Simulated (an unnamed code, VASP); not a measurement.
# One calculation of Si, two programs

```
CELL_PARAMETERS angstrom
4.55214 -2.43471 0.00000
4.55214 2.43471 0.00000
0.00000 0.00000 5.79382
ATOMIC_POSITIONS crystal
Si 0.50000 0.50000 0.77051
Si 0.50000 0.50000 0.22949
Si 0.00000 0.00000 0.27051
Si 0.00000 0.00000 0.72949
Si 0.72622 0.72622 0.50000
Si 0.22622 0.22622 0.00000
Si 0.27378 0.27378 0.50000
Si 0.77378 0.77378 0.00000
```

Change from the starting cell: strain +0.0875 x Voigt [0, 0, 1, 0, 0, 0], atoms carried along.

Alike in both runs: task single point; functional LDA; k mesh 10 × 10 × 8; occupations gaussian, width 0.15 eV; no spin polarisation.

```csv
,VASP,unnamed code
version,VASP 6.6.1,unnamed code
potentials or method,"VASP PAW LDA potentials, release 64 (Si)","scalar-relativistic, plane waves, PAW"
plane-wave cutoff (eV),520,420
valence electrons in the cell,32,32
```

The unnamed code gave:

- gap on the k mesh at the Fermi level (eV): none
- pressure (GPa): -7.5
- traceless stress, the component that is largest in VASP (GPa): -4.62
- rms of the force components (eV/Å): 0.063

Problem. Which values does VASP return?

Solution. gap on the k mesh at the Fermi level (eV): none; pressure (GPa): -7.4; traceless stress, the component that is largest in VASP (GPa): -4.64; rms of the force components (eV/Å): 0.063.

LDA's correlation is that of Perdew and Zunger in VASP and of Perdew and Wang (1992) in the unnamed code. Atom by atom the forces differ by 0.001 eV/Å (rms over components). A gap of «none» marks a metal or a gap that the smearing closes.

Time and hardware:

- unnamed code: 26 s of wall time on 2 threads of an Intel Xeon at 2.5 GHz (Skylake/Cascade Lake), started by `dft run input.yaml --threads 2 --pin off --max-ram 5120MiB --backend cpu --events-out ev --progress --plain --runs-dir out`.

Each time is that of a single run on a host shared with other jobs, which can slow it. A time includes anything else that the run computed. The unnamed code was a development build. These times show the scale of the cost.
